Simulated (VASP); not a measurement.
# CuI (F-43m) in VASP: a series of runs

CuI is run at these levels: PBE, PBEsol, LDA; tasks: vibrations by perturbation theory, dielectric tensor.

All numbers are computed with VASP 6.6.1; they aren't measurements. Logs are shortened: lines on timing, memory, paths and dates and some standing lists are left out, and cuts for length are marked.

### 1 The cell of the first run

Symmetry: F-43m, No. 216, cubic system. Conventional cell: a = 6.063 Å, b = 6.063 Å, c = 6.063 Å, α = 90.00°, β = 90.00°, γ = 90.00°. I (site symmetry -43m) has 4 Cu at 2.63 Å within 3.5 Å. Cu (site symmetry -43m) has 4 I at 2.63 Å within 3.5 Å.

### 2 Vibrations by perturbation theory, PBE

The input, INCAR:

```
PREC     = Accurate       # precision mode
ENCUT    = 520            # plane-wave cutoff, eV
EDIFF    = 1E-8           # SCF threshold, eV
ISMEAR   = 0              # smearing method
SIGMA    = 0.01           # smearing width, eV
LREAL    = False          # projectors in reciprocal space
LASPH    = True           # aspherical terms in the spheres
NELM     = 60             # most SCF steps
ALGO     = Normal         # electronic algorithm
ISIF     = 2              # what is computed and relaxed
LWAVE    = False          # write WAVECAR
LCHARG   = False          # write CHGCAR
GGA      = PE             # functional
IBRION   = 8              # ionic algorithm
NSW      = 1              # ionic steps
LEPSILON = True           # dielectric tensor by DFPT
```

The input, KPOINTS:

```
Automatic mesh
0
Gamma
  6 6 6
```

The input, POSCAR:

```
CuI
1.0
    0.0000000000      3.0315000000      3.0315000000
    3.0315000000      0.0000000000      3.0315000000
    3.0315000000      3.0315000000      0.0000000000
I Cu
1 1
Direct
    0.0000000000      0.0000000000      0.0000000000
    0.7500000000      0.7500000000      0.7500000000
```

Potentials or basis: VASP PAW PBE potentials, release 64 (I, Cu).

On the command line:

```
$ cat potpaw_PBE.64/I/POTCAR potpaw_PBE.64/Cu/POTCAR > POTCAR
$ mpirun -np 1 vasp_std > vasp.out
```

OUTCAR:

```text
PREC = Accurate
   ENCUT = 520
   EDIFF = 1E-8
   ISMEAR = 0
   LREAL = False
   LASPH = True
   NELM = 60
   ISIF = 2
   GGA = PE
   IBRION = 8
   NSW = 1
   LEPSILON = True

 ion  position               nearest neighbor table
   1  0.000  0.000  0.000-   2 2.63   2 2.63   2 2.63   2 2.63
   2  0.750  0.750  0.750-   1 2.63   1 2.63   1 2.63   1 2.63

  LATTYP: Found a face centered cubic cell.
 ALAT       =     6.0630000000

  Lattice vectors:

 A1 = (   0.0000000000,   3.0315000000,   3.0315000000)
 A2 = (   3.0315000000,   0.0000000000,   3.0315000000)
 A3 = (   3.0315000000,   3.0315000000,   0.0000000000)

Analysis of symmetry for initial positions (statically):
=====================================================================
 Subroutine PRICEL returns:
 Original cell was already a primitive cell.

 Routine SETGRP: Setting up the symmetry group for a
 face centered cubic supercell.

 Subroutine GETGRP returns: Found 24 space group operations
 (whereof 24 operations were pure point group operations)
 out of a pool of 48 trial point group operations.

The static configuration has the point symmetry T_d .

Analysis of symmetry for dynamics (positions and initial velocities):
=====================================================================
 Subroutine PRICEL returns:
 Original cell was already a primitive cell.

 Routine SETGRP: Setting up the symmetry group for a
 face centered cubic supercell.

 Subroutine GETGRP returns: Found 24 space group operations
 (whereof 24 operations were pure point group operations)
 out of a pool of 48 trial point group operations.

The dynamic configuration has the point symmetry T_d .

 Subroutine INISYM returns: Found 24 space group operations
 (whereof 24 operations are pure point group operations),
 and found     1 'primitive' translations

----------------------------------------------------------------------------------------

                                     Primitive cell

  volume of cell :      55.7189

  direct lattice vectors                    reciprocal lattice vectors
     0.000000000  3.031500000  3.031500000    -0.164934851  0.164934851  0.164934851
     3.031500000  0.000000000  3.031500000     0.164934851 -0.164934851  0.164934851
     3.031500000  3.031500000  0.000000000     0.164934851  0.164934851 -0.164934851

  length of vectors
     4.287188414  4.287188414  4.287188414     0.285675541  0.285675541  0.285675541

  position of ions in fractional coordinates (direct lattice)
     0.000000000  0.000000000  0.000000000
     0.750000000  0.750000000  0.750000000

  ion indices of the primitive-cell ions
   primitive index   ion index
                 1           1
                 2           2

----------------------------------------------------------------------------------------

 KPOINTS: Automatic mesh

Automatic generation of k-mesh.
 Grid dimensions read from file:
 generate k-points for:    6    6    6

 Generating k-lattice:

  Cartesian coordinates                     Fractional coordinates (reciprocal lattice)
    -0.027489142  0.027489142  0.027489142     0.166666667  0.000000000  0.000000000
     0.027489142 -0.027489142  0.027489142     0.000000000  0.166666667  0.000000000
     0.027489142  0.027489142 -0.027489142     0.000000000  0.000000000  0.166666667

  Length of vectors
     0.047612590  0.047612590  0.047612590

  Shift w.r.t. Gamma in fractional coordinates (k-lattice)
     0.000000000  0.000000000  0.000000000

 Subroutine IBZKPT returns following result:
 ===========================================

 Found     16 irreducible k-points:

 Following reciprocal coordinates:
            Coordinates               Weight
[... 357 lines left out ...]
 -----------------------------------------------------------------------------------
      0.00000      0.00000      0.00000        -0.000000     -0.000000     -0.000000
      4.54725      4.54725      4.54725         0.000000      0.000000      0.000000
 -----------------------------------------------------------------------------------
    total drift:                               -0.000001     -0.000001     -0.000001

  FREE ENERGIE OF THE ION-ELECTRON SYSTEM (eV)
  ---------------------------------------------------
  free  energy   TOTEN  =        -5.5597507369 eV

  energy  without entropy=       -5.5597507369  energy(sigma->0) =       -5.55975074

 HEAD OF MICROSCOPIC STATIC DIELECTRIC TENSOR (INDEPENDENT PARTICLE, excluding Hartree and local field effects)
 ------------------------------------------------------
           7.402613     0.000000    -0.000000
           0.000000     7.402613    -0.000000
           0.000000    -0.000000     7.402613
 ------------------------------------------------------

 Free energy of the ion-electron system (eV)
  ---------------------------------------------------
  ---------------------------------------------------
  free energy    TOTEN  =        -0.99858429 eV

  energy without entropy =       -0.99858429

------------------------ aborting loop because EDIFF is reached ----------------------------------------

--------------------------------------- Ionic step        2  -------------------------------------------

------------------------ aborting loop because EDIFF is reached ----------------------------------------

--------------------------------------- Ionic step        3  -------------------------------------------

------------------------ aborting loop because EDIFF is reached ----------------------------------------

 PIEZOELECTRIC TENSOR FIELD DIRECTION 3  (e Angst)
 -----------------------------------------------------------------------------
    -0.00164 -1.21981  0.00000           (  0.00001  0.11117  0.00000)
    -1.21981 -0.00164  0.00000           (  0.11117  0.00001  0.00000)
     0.00000  0.00000 -0.00100           (  0.00000  0.00000 -0.00001)

 PIEZOELECTRIC TENSOR FIELD DIRECTION 3  (C/m^2)
 -----------------------------------------------------------------------------
    -0.00047 -0.35075  0.00000
    -0.35075 -0.00047  0.00000
     0.00000  0.00000 -0.00029

--------------------------------------- Ionic step        4  -------------------------------------------

------------------------ aborting loop because EDIFF is reached ----------------------------------------

[... ionic steps 5 to 6 ...]

--------------------------------------- Ionic step        7  -------------------------------------------

 Free energy of the ion-electron system (eV)
  ---------------------------------------------------
  ---------------------------------------------------
  free energy    TOTEN  =        -0.24696656 eV

  energy without entropy =       -0.24696656

------------------------ aborting loop because EDIFF is reached ----------------------------------------

 INTERNAL STRAIN TENSOR  FOR ION    2  DIRECTION 1   (eV/Angst):
 -----------------------------------------------------------------------------
    -0.00778  0.00000  0.00000
     0.00000  0.00049  3.33081
     0.00000  3.33081  0.00049

 MACROSCOPIC STATIC DIELECTRIC TENSOR (including local field effects in DFT)
 ------------------------------------------------------
           7.072138    -0.000000     0.000000
          -0.000000     7.072138     0.000000
          -0.000000    -0.000000     7.072138
 ------------------------------------------------------

 PIEZOELECTRIC TENSOR (including local field effects)  for field in x, y, z        (e  Angst)
          XX          YY          ZZ          XY          YZ          ZX
  --------------------------------------------------------------------------------
  x     0.00000     0.00000    -0.00000     0.00000    -1.27629     0.00000
  y     0.00000     0.00000    -0.00000     0.00000     0.00000    -1.27629
  z     0.00000    -0.00000     0.00000    -1.27629     0.00000     0.00000

 PIEZOELECTRIC TENSOR (including local field effects)  for field in x, y, z        (C/m^2)
          XX          YY          ZZ          XY          YZ          ZX
  --------------------------------------------------------------------------------
  x     0.00000     0.00000    -0.00000     0.00000    -0.36699     0.00000
  y     0.00000     0.00000    -0.00000     0.00000     0.00000    -0.36699
  z     0.00000    -0.00000     0.00000    -0.36699     0.00000     0.00000

 BORN EFFECTIVE CHARGES (including local field effects) (in |e|, cummulative output)
 ---------------------------------------------------------------------------------
 ion    1
    1    -1.20142     0.00000     0.00000
    2     0.00000    -1.20142    -0.00000
    3     0.00000    -0.00000    -1.20142
 ion    2
    1     1.20142     0.00000     0.00000
    2    -0.00000     1.20142     0.00000
    3    -0.00000     0.00000     1.20142

 INTERNAL STRAIN TENSOR FOR ION    2 for displacements in x,y,z  (eV/Angst):
          X           Y           Z          XY          YZ          ZX
  --------------------------------------------------------------------------------
  x     0.00000    -0.00000    -0.00000     0.00000     3.33081     0.00000
  y    -0.00000     0.00000    -0.00000     0.00000     0.00000     3.33081
  z    -0.00000    -0.00000     0.00000     3.33081     0.00000     0.00000

 SECOND DERIVATIVES (NOT SYMMETRIZED)
 ------------------------------------
               1X          1Y          1Z          2X          2Y          2Z
  1X    -2.464565    0.000000    0.000000    2.464565    0.000000    0.000000
  1Y     0.000000   -2.464565    0.000000    0.000000    2.464565    0.000000
  1Z     0.000000    0.000000   -2.464565    0.000000    0.000000    2.464565
  2X     2.490263    0.000000    0.000000   -2.490263    0.000000    0.000000
  2Y     0.000000    2.490263    0.000000    0.000000   -2.490263    0.000000
  2Z     0.000000    0.000000    2.490263    0.000000    0.000000   -2.490263

 Eigenvectors and eigenvalues of the dynamical matrix
 ----------------------------------------------------

   1 f  =    3.784725 THz    23.780131 2PiTHz  126.244848 cm-1    15.652359 meV
             X         Y         Z           dx          dy          dz
      0.000000  0.000000  0.000000     0.000000    0.575641    0.000000
      4.547250  4.547250  4.547250     0.000000   -0.817703    0.000000
[... 21 lines left out ...]
   6 f/i=    0.009239 THz     0.058053 2PiTHz    0.308194 cm-1     0.038211 meV
             X         Y         Z           dx          dy          dz
      0.000000  0.000000  0.000000     0.000000    0.000000    0.817703
      4.547250  4.547250  4.547250     0.000000    0.000000    0.575641

--------------------------------------------------------------------------------------------------------

 MACROSCOPIC STATIC DIELECTRIC TENSOR IONIC CONTRIBUTION
 ------------------------------------------------------
           1.892134    -0.000000    -0.000000
          -0.000000     1.892134    -0.000000
          -0.000000    -0.000000     1.892134
 ------------------------------------------------------

 ELASTIC MODULI CONTR FROM IONIC RELAXATION (kBar)
 Direction    XX          YY          ZZ          XY          YZ          ZX
 --------------------------------------------------------------------------------
 XX          -0.0000     -0.0000     -0.0000     -0.0000     -0.0000     -0.0000
 YY          -0.0000     -0.0000     -0.0000     -0.0000     -0.0000      0.0000
 ZZ          -0.0000     -0.0000     -0.0000     -0.0000     -0.0000     -0.0000
 XY          -0.0000     -0.0000     -0.0000   -117.0839      0.0000      0.0000
 YZ          -0.0000     -0.0000     -0.0000      0.0000   -117.0839      0.0000
 ZX          -0.0000      0.0000     -0.0000      0.0000      0.0000   -117.0839
 --------------------------------------------------------------------------------

 PIEZOELECTRIC TENSOR IONIC CONTR  for field in x, y, z        (C/m^2)
          XX          YY          ZZ          XY          YZ          ZX
  --------------------------------------------------------------------------------
  x     0.00000     0.00000     0.00000    -0.00000     0.44289    -0.00000
  y     0.00000    -0.00000     0.00000    -0.00000    -0.00000     0.44289
  z     0.00000     0.00000     0.00000     0.44289    -0.00000    -0.00000
```

Wall time 3.4 min (1 thread of Intel Xeon Platinum 8488C (Sapphire Rapids), shared host); peak memory 0.26 GiB.

What came out:

| Property | Result |
| --- | --- |
| Electronic dielectric tensor (diagonal) | 7.07 |
| Born charges (mean of the diagonal) | I -1.20; Cu +1.20 e |
| Highest phonon frequency at Γ, LO-TO splitting left out | 126 cm⁻¹ |

Phonon frequencies in cm⁻¹ (negative: imaginary):
```csv
q point,frequencies
"(0.000, 0.000, 0.000)",0 0 0 126 126 126
```

Electronic dielectric tensor:
```
7.07 0.00 0.00
0.00 7.07 0.00
0.00 0.00 7.07
```

Born effective charge tensors (e):
atom 1, I
```
-1.20  0.00  0.00
 0.00 -1.20  0.00
 0.00  0.00 -1.20
```
atom 2, Cu
```
1.20 0.00 0.00
0.00 1.20 0.00
0.00 0.00 1.20
```

Caveat: spin-orbit coupling is left out, which moves the levels of the heavy elements.

### 3 Dielectric tensor, PBEsol

The input, INCAR:

```
ALGO = Normal ; EDIFF = 1E-8
ENCUT = 520 ; GGA = PS
ISIF = 2 ; ISMEAR = 0
LASPH = True ; LCHARG = False
LEPSILON = True ; LREAL = False
LWAVE = False ; NELM = 60
PREC = Accurate ; SIGMA = 0.01
```

The input, KPOINTS:

```
k-points
0
Gamma
  8 8 8
```

POSCAR is that of step 2.

Potentials or basis: VASP PAW PBE potentials, release 64 (I, Cu).

On the command line:

```
$ cat potpaw_PBE.64/I/POTCAR potpaw_PBE.64/Cu/POTCAR > POTCAR
$ mpirun -np 1 vasp_std > vasp.out
```

OUTCAR:

```text
EDIFF = 1E-8
   ENCUT = 520
   GGA = PS
   ISIF = 2
   ISMEAR = 0
   LASPH = True
   LEPSILON = True
   LREAL = False
   NELM = 60
   PREC = Accurate

 ion  position               nearest neighbor table
   1  0.000  0.000  0.000-   2 2.63   2 2.63   2 2.63   2 2.63
   2  0.750  0.750  0.750-   1 2.63   1 2.63   1 2.63   1 2.63

  LATTYP: Found a face centered cubic cell.
 ALAT       =     6.0630000000

  Lattice vectors:

 A1 = (   0.0000000000,   3.0315000000,   3.0315000000)
 A2 = (   3.0315000000,   0.0000000000,   3.0315000000)
 A3 = (   3.0315000000,   3.0315000000,   0.0000000000)

Analysis of symmetry for initial positions (statically):
=====================================================================
 Subroutine PRICEL returns:
 Original cell was already a primitive cell.

 Routine SETGRP: Setting up the symmetry group for a
 face centered cubic supercell.

 Subroutine GETGRP returns: Found 24 space group operations
 (whereof 24 operations were pure point group operations)
 out of a pool of 48 trial point group operations.

The static configuration has the point symmetry T_d .

[... 601 lines left out ...]
  ---------------------------------------------------
  free energy    TOTEN  =        -0.95368582 eV

  energy without entropy =       -0.95368582

------------------------ aborting loop because EDIFF is reached ----------------------------------------

 PIEZOELECTRIC TENSOR FIELD DIRECTION 3  (e Angst)
 -----------------------------------------------------------------------------
    -0.00249 -1.18448  0.00000           (  0.00000  0.09801  0.00000)
    -1.18448 -0.00249  0.00000           (  0.09801  0.00000  0.00000)
     0.00000  0.00000 -0.00007           (  0.00000  0.00000 -0.00001)

 PIEZOELECTRIC TENSOR FIELD DIRECTION 3  (C/m^2)
 -----------------------------------------------------------------------------
    -0.00072 -0.34059  0.00000
    -0.34059 -0.00072  0.00000
     0.00000  0.00000 -0.00002

 MACROSCOPIC STATIC DIELECTRIC TENSOR (including local field effects in DFT)
 ------------------------------------------------------
           6.843879     0.000000    -0.000000
          -0.000000     6.843879     0.000000
           0.000000     0.000000     6.843879
 ------------------------------------------------------

 PIEZOELECTRIC TENSOR (including local field effects)  for field in x, y, z        (e  Angst)
          XX          YY          ZZ          XY          YZ          ZX
  --------------------------------------------------------------------------------
  x    -0.00000    -0.00000    -0.00000     0.00000    -1.22173     0.00000
  y     0.00000     0.00000    -0.00000     0.00000     0.00000    -1.22173
  z     0.00000    -0.00000     0.00000    -1.22173     0.00000     0.00000

 PIEZOELECTRIC TENSOR (including local field effects)  for field in x, y, z        (C/m^2)
          XX          YY          ZZ          XY          YZ          ZX
  --------------------------------------------------------------------------------
  x    -0.00000    -0.00000    -0.00000     0.00000    -0.35130     0.00000
  y     0.00000     0.00000    -0.00000     0.00000     0.00000    -0.35130
  z     0.00000    -0.00000     0.00000    -0.35130     0.00000     0.00000

 BORN EFFECTIVE CHARGES (including local field effects) (in |e|, cummulative output)
 ---------------------------------------------------------------------------------
 ion    1
    1    -1.13296     0.00000     0.00000
    2    -0.00000    -1.13296    -0.00000
    3     0.00000     0.00000    -1.13296
 ion    2
    1     1.13296    -0.00000     0.00000
    2     0.00000     1.13296     0.00000
    3     0.00000    -0.00000     1.13296
```

OSZICAR:

```text
N       E                     dE             d eps       ncg     rms          rms(c)
DAV:   1     0.960427996531E+02    0.96043E+02   -0.75341E+03   754   0.144E+03
[... 12 lines left out ...]
RMM:  10    -0.953659866486E+00    0.49468E-04   -0.56193E-07  4177   0.100E-02    0.155E-03
RMM:  11    -0.953691287447E+00   -0.31421E-04   -0.93915E-07  3999   0.413E-03    0.260E-03
RMM:  12    -0.953685577633E+00    0.57098E-05   -0.30159E-06  3860   0.220E-03    0.338E-04
RMM:  13    -0.953682786279E+00    0.27914E-05    0.81373E-07  4251   0.854E-04    0.122E-04
RMM:  14    -0.953684888756E+00   -0.21025E-05    0.19263E-07  4089   0.301E-04    0.835E-05
RMM:  15    -0.953685596505E+00   -0.70775E-06    0.39339E-08  3395   0.117E-04    0.405E-05
RMM:  16    -0.953685782918E+00   -0.18641E-06    0.10686E-07  2352   0.707E-05    0.119E-05
RMM:  17    -0.953685821549E+00   -0.38631E-07    0.20618E-09  1526   0.512E-05    0.102E-06
```

stdout:

```text
POSCAR found type information on POSCAR I Cu
 POSCAR found :  2 types and       2 ions
 scaLAPACK will be used
 -----------------------------------------------------------------------------
|                                                                             |
[... 28 lines left out ...]
 dielectric tensor                  component  3 :     0.832    -1.134     5.296
 Linear response to external field, progress :
  Direction:   1
 dielectric tensor                  component  1 :     6.844     1.264     0.597
 Linear response to external field, progress :
  Direction:   2
 dielectric tensor                  component  2 :     1.234     6.844     0.449
 Linear response to external field, progress :
  Direction:   3
 dielectric tensor                  component  3 :     0.962     0.899     6.844
 Born effective charges drift removed
```

Run time: 3.6 min. Hardware: 1 thread of Intel Xeon Platinum 8488C (Sapphire Rapids), shared host; peak memory 0.34 GiB.

What came out:

| Quantity | Value |
| --- | --- |
| Band gap on the k mesh | 1.03 eV |
| Electronic dielectric tensor (diagonal) | 6.84 |
| Born charges (mean of the diagonal) | I -1.13; Cu +1.13 e |

Electronic dielectric tensor:
```
6.84 0.00 0.00
0.00 6.84 0.00
0.00 0.00 6.84
```

Born effective charge tensors (e):
atom 1, I
```
-1.13  0.00  0.00
 0.00 -1.13  0.00
 0.00  0.00 -1.13
```
atom 2, Cu
```
1.13 0.00 0.00
0.00 1.13 0.00
0.00 0.00 1.13
```

Caveat: spin-orbit coupling is left out, which moves the levels of the heavy elements.

(Part 1 of 2 ends here.)
